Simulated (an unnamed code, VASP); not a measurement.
# CO2 in VASP and in the unnamed code

```
C O
1.0
     4.34410    0.00000    0.00000
     0.00000    6.11100    0.00000
     0.00000    0.00000    4.28500
C O
4 8
Direct
  0.00000 0.36397 0.25000
  0.50000 0.13603 0.75000
  0.00000 0.63603 0.75000
  0.50000 0.86397 0.25000
  0.23202 0.36910 0.38456
  0.26798 0.13090 0.88456
  0.73202 0.13090 0.61544
  0.76798 0.36910 0.11544
  0.76798 0.63090 0.61544
  0.73202 0.86910 0.11544
  0.26798 0.86910 0.38456
  0.23202 0.63090 0.88456
```

Alike in both runs: functional PBE; k mesh 6 × 5 × 6; occupations fermi-dirac, width 0.01 eV; no spin polarisation.

The unnamed code relaxed the structure, and its values are those at the end. VASP's run is a single point on that final structure, the one shown.

|  | VASP | unnamed code |
| --- | --- | --- |
| version | VASP 6.6.1 | unnamed code |
| potentials or method | VASP PAW PBE potentials, release 64 (C, O) | plane-wave PAW, scalar-relativistic |
| plane-wave cutoff (eV) | 520 | 420 |
| valence electrons in the cell | 64 | 64 |

|  | VASP | unnamed code | unnamed code less VASP |
| --- | --- | --- | --- |
| gap on the k mesh at the Fermi level (eV) | 6.95 | 6.97 | +0.014 |
| pressure (GPa) | 22.7 | 20.3 | -2.41 |
| rms of the force components (eV/Å) | 0.323 | 0.009 | -0.3150 |

With one functional, cell and mesh, what is left measures potentials, basis and numerics. The unnamed code's warnings: stress scf threshold loose.

Noted on VASP's run: the standard files for N, O and F lose accuracy on very short bonds.

How long it took:

- unnamed code: 259 s of wall time on 1 thread of an Arm Neoverse N1, started by `dft run input.yaml --threads 1 --pin off --max-ram 3072MiB --backend cpu --events-out ev --progress --plain --runs-dir out`.

Each run was timed once on a host shared with other jobs, which can slow it. The unnamed code's time covers its whole relaxation, of 9 steps. The unnamed code was a development build.
